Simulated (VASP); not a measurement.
# Bi (Fm-3m) in VASP: relaxation of cell and atoms with LDA

Aim: the relaxation of cell and atoms of Bi with LDA.

All numbers are computed with VASP 6.6.1; they aren't measurements. Logs are shortened: lines on timing, memory, paths and dates and some standing lists are left out, and cuts for length are marked.

## (1) The cell of the first run

The structure is cubic, space group Fm-3m (No. 225). Conventional cell: a = 5.040 Å, b = 5.040 Å, c = 5.040 Å, α = 90.00°, β = 90.00°, γ = 90.00°. Within 4.7 Å of Bi (site symmetry m-3m) lie 12 Bi at 3.56 Å.

This isn't the form of Bi at room conditions, which is rhombohedral.

## (2) Relaxation of cell and atoms, LDA

Contents of INCAR:

```
ALGO = Normal
EDIFF = 1E-7
EDIFFG = -0.005
ENCUT = 500
GGA_COMPAT = False
IBRION = 2
ISIF = 3
ISMEAR = -1
LASPH = True
LCHARG = False
LREAL = False
LWAVE = False
NELM = 120
NELMIN = 4
NSW = 60
PREC = Accurate
SIGMA = 0.08
```

Contents of KPOINTS:

```
k-points
0
Gamma
  14 14 14
```

Contents of POSCAR:

```
Bi
1.0
    0.0000000000      2.5198420998      2.5198420998
    2.5198420998      0.0000000000      2.5198420998
    2.5198420998      2.5198420998      0.0000000000
Bi
1
Direct
    0.0000000000      0.0000000000      0.0000000000
```

Potentials or basis: VASP PAW LDA potentials, release 64 (Bi_d).

Command:

```bash
$ cat potpaw_LDA.64/Bi_d/POTCAR > POTCAR
$ mpirun -np 1 vasp_std > vasp.out
```

OUTCAR:

```text
EDIFF = 1E-7
   EDIFFG = -0.005
   ENCUT = 500
   IBRION = 2
   ISIF = 3
   ISMEAR = -1
   LASPH = True
   LREAL = False
   NELM = 120
   NELMIN = 4
   NSW = 60
   PREC = Accurate

 ion  position               nearest neighbor table
   1  0.000  0.000  0.000-

  LATTYP: Found a face centered cubic cell.
 ALAT       =     5.0396841996

  Lattice vectors:

 A1 = (   0.0000000000,   2.5198420998,   2.5198420998)
 A2 = (   2.5198420998,   0.0000000000,   2.5198420998)
 A3 = (   2.5198420998,   2.5198420998,   0.0000000000)

Analysis of symmetry for initial positions (statically):
=====================================================================
 Subroutine PRICEL returns:
 Original cell was already a primitive cell.

 Routine SETGRP: Setting up the symmetry group for a
 face centered cubic supercell.

 Subroutine GETGRP returns: Found 48 space group operations
 (whereof 48 operations were pure point group operations)
 out of a pool of 48 trial point group operations.

The static configuration has the point symmetry O_h .

Analysis of symmetry for dynamics (positions and initial velocities):
=====================================================================
 Subroutine PRICEL returns:
 Original cell was already a primitive cell.

 Routine SETGRP: Setting up the symmetry group for a
 face centered cubic supercell.

 Subroutine GETGRP returns: Found 48 space group operations
 (whereof 48 operations were pure point group operations)
 out of a pool of 48 trial point group operations.

The dynamic configuration has the point symmetry O_h .

 Subroutine INISYM returns: Found 48 space group operations
 (whereof 48 operations are pure point group operations),
 and found     1 'primitive' translations

----------------------------------------------------------------------------------------

                                     Primitive cell

  volume of cell :      32.0000

  direct lattice vectors                    reciprocal lattice vectors
     0.000000000  2.519842100  2.519842100    -0.198425131  0.198425131  0.198425131
     2.519842100  0.000000000  2.519842100     0.198425131 -0.198425131  0.198425131
     2.519842100  2.519842100  0.000000000     0.198425131  0.198425131 -0.198425131

  length of vectors
     3.563594873  3.563594873  3.563594873     0.343682409  0.343682409  0.343682409

  position of ions in fractional coordinates (direct lattice)
[... 96 lines left out ...]
     AMIX     =   0.40;   BMIX     =  1.00
     AMIX_MAG =   1.60;   BMIX_MAG =  1.00
  volume/ion in A,a.u.               =      32.00       215.95
  Fermi-wavevector in a.u.,A,eV,Ry     =   1.271711  2.403186 22.004023  1.617250
  Thomas-Fermi vector in A             =   2.404630
   LORBIT       =      0    0 simple, 1 ext, 2 COOP (PROOUT), +10 PAW based schemes
   GGA     = CA    functional components
   LHFCALC =     F    Hartree Fock is set to
   AEXX    =    0.0000 exact exchange contribution
   IVDW    =     0    specifies the selected vdW correction
   LEPSILON=     F    determine dielectric tensor
   LRPA    =     F    only Hartree local field effects (RPA)
 conjugate gradient relaxation of ions
 non-spin polarized calculation
  energy-cutoff  :      500.00
  volume of cell :       32.00
 maximum number of plane-waves:       869
 NGX is ok and might be reduce to    28

--------------------------------------- Ionic step        1  -------------------------------------------

 number of electron      14.9999999 magnetization

 Free energy of the ion-electron system (eV)
  ---------------------------------------------------
  ext. energy  EPLUGINS =         0.00000000
  ---------------------------------------------------
  free energy    TOTEN  =        -4.37559074 eV

  energy without entropy =       -4.35702043  energy(sigma->0) =       -4.36630558

------------------------ aborting loop because EDIFF is reached ----------------------------------------

  FORCE on cell =-STRESS in cart. coord.  units (eV):
  Direction    XX          YY          ZZ          XY          YZ          ZX
  --------------------------------------------------------------------------------------
  -------------------------------------------------------------------------------------
  Total       -0.8110215     -0.8110215     -0.8110215      0.0000000      0.0000000      0.0000000
  in kB      -40.6062559    -40.6062559    -40.6062559      0.0000000      0.0000000      0.0000000
  external PRESSURE =     -40.6062559 kB  Pullay stress =       0.0000000 kB
[... 57 lines left out ...]
--------------------------------------- Ionic step        3  -------------------------------------------

 number of electron      15.0000001 magnetization

 Free energy of the ion-electron system (eV)
  ---------------------------------------------------
  ext. energy  EPLUGINS =         0.00000000
  ---------------------------------------------------
  free energy    TOTEN  =        -4.40853283 eV

  energy without entropy =       -4.39001682  energy(sigma->0) =       -4.39927483

 E-fermi :   8.4404     XC(G=0): -10.7734

 val. band max:        8.3866306974   @ k =  -0.3571   0.2143   0.0714
 cond. band min:       8.5158158397   @ k =  -0.4286   0.4286   0.0714
 fundamental gap:      0.1291851423
 Fermi energy:         8.4403930299

 k-point     1 :       0.0000    0.0000    0.0000
  band No.  band energies     occupation
      1     -14.6665      2.00000
      2     -14.6665      2.00000
      3     -14.6665      2.00000
      4     -14.5805      2.00000
      5     -14.5805      2.00000
      6      -5.5755      2.00000
      7      13.6259      0.00000
      8      13.6259      0.00000
      9      13.6259      0.00000
     10      17.4960      0.00000
     11      17.9590      0.00000
[... 309 lines left out ...]
 k-point    24 :       0.2857    0.1429    0.0000
  band No.  band energies     occupation
      1     -14.6862      2.00000
      2     -14.6266      2.00000
      3     -14.6111      2.00000
      4     -14.5819      2.00000
      5     -14.5350      2.00000
      6      -4.2383      2.00000
      7       7.7224      1.99975
      8      11.2141      0.00000
      9      11.3619      0.00000
     10      15.8102      0.00000
     11      17.2727      0.00000

 [... further k-points ...]

------------------------ aborting loop because EDIFF is reached ----------------------------------------

  FORCE on cell =-STRESS in cart. coord.  units (eV):
  Direction    XX          YY          ZZ          XY          YZ          ZX
  --------------------------------------------------------------------------------------
  -------------------------------------------------------------------------------------
  Total        0.0035398      0.0035398      0.0035398      0.0000000      0.0000000      0.0000000
  in kB        0.1916609      0.1916609      0.1916609      0.0000000      0.0000000      0.0000000
  external PRESSURE =       0.1916609 kB  Pullay stress =       0.0000000 kB
[... 16 lines left out ...]
  FREE ENERGIE OF THE ION-ELECTRON SYSTEM (eV)
  ---------------------------------------------------
  free  energy   TOTEN  =        -4.4085328350 eV

  energy  without entropy=       -4.3900168198  energy(sigma->0) =       -4.39927483

 reached required accuracy - stopping structural energy minimisation
```

It took 62 s on 1 thread of Intel Xeon (Emerald Rapids), shared host; peak memory 0.17 GiB.

What came out:

```yaml
Free_energy: -4.4085 eV
Relaxed_volume: 29.59 Å³/atom
Relaxed_cell: a = 3.472 Å, b = 3.472 Å, c = 3.472 Å, α = 60.00°, β = 60.00°, γ = 60.00°
Space_group_after_relaxing_to_0.1_Å: Fm-3m (No. 225)
Energy_gained_by_relaxing: 32.9 meV/atom
Ionic_steps: 3
Pressure_after_relaxing: 0.0 GPa
Band_gap_on_the_k_mesh: zero (an odd number of electrons rules out a gap without spin polarisation)
```

Step by step:
| step | energy change (eV) | largest force (eV/Å) | pressure (GPa) | volume (Å³) |
| --- | --- | --- | --- | --- |
| 1 | 0.0000 | 0.0000 | -4.06 | 32.00 |
| 2 | -0.0228 | 0.0000 | 2.84 | 28.39 |
| 3 | -0.0329 | 0.0000 | 0.02 | 29.59 |

Final structure:
```
CELL_PARAMETERS angstrom
0.00000 2.45496 2.45496
2.45496 0.00000 2.45496
2.45496 2.45496 0.00000
ATOMIC_POSITIONS crystal
Bi 0.00000 0.00000 0.00000
```

Caveat: spin-orbit coupling is left out, which moves the levels of the heavy elements.

The gap in the log of VASP goes by the Fermi energy; the results here count the filled bands.